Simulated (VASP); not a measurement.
GaN, 2 atoms in the cell. The structure is cubic, space group F-43m (No. 216). Conventional cell: a = 4.408 Å, b = 4.408 Å, c = 4.408 Å, α = 90.00°, β = 90.00°, γ = 90.00°. Ga (site symmetry -43m) has 4 N at 1.91 Å within 2.5 Å. Within 2.5 Å of N (site symmetry -43m) lie 4 Ga at 1.91 Å. 

```yaml
Program: VASP 6.6.1
Task: vibrations by perturbation theory
Functional: LDA
Potentials_or_basis: VASP PAW LDA potentials, release 64 (Ga_d, N)
Cutoff: 520 eV
k_mesh: 10 × 10 × 10
Occupations: gaussian, width 0.01 eV
Spin: no spin polarisation
Dipole_correction: no
Further_INCAR_settings: ALGO = Normal; EDIFF = 1e-08; NBANDS = 16; IBRION = 8; NSW = 1
```

Potentials or basis: VASP PAW LDA potentials, release 64 (Ga_d, N).

Run with:

```sh
$ cat potpaw_LDA.64/Ga_d/POTCAR potpaw_LDA.64/N/POTCAR > POTCAR
$ mpirun -np 1 vasp_std > vasp.out
```

Hardware: 1 thread of Intel(R) Xeon(R) Platinum 8259CL CPU @ 2.50GHz (Skylake/Cascade Lake), with other jobs on the host.

Task: Estimate the wall time of this run.

Result: Wall time 5.1 min on 1 thread of Intel(R) Xeon(R) Platinum 8259CL CPU @ 2.50GHz (Skylake/Cascade Lake) (shared host), peak memory 0.25 GiB. Counts: scf iterations 149, k points 47.
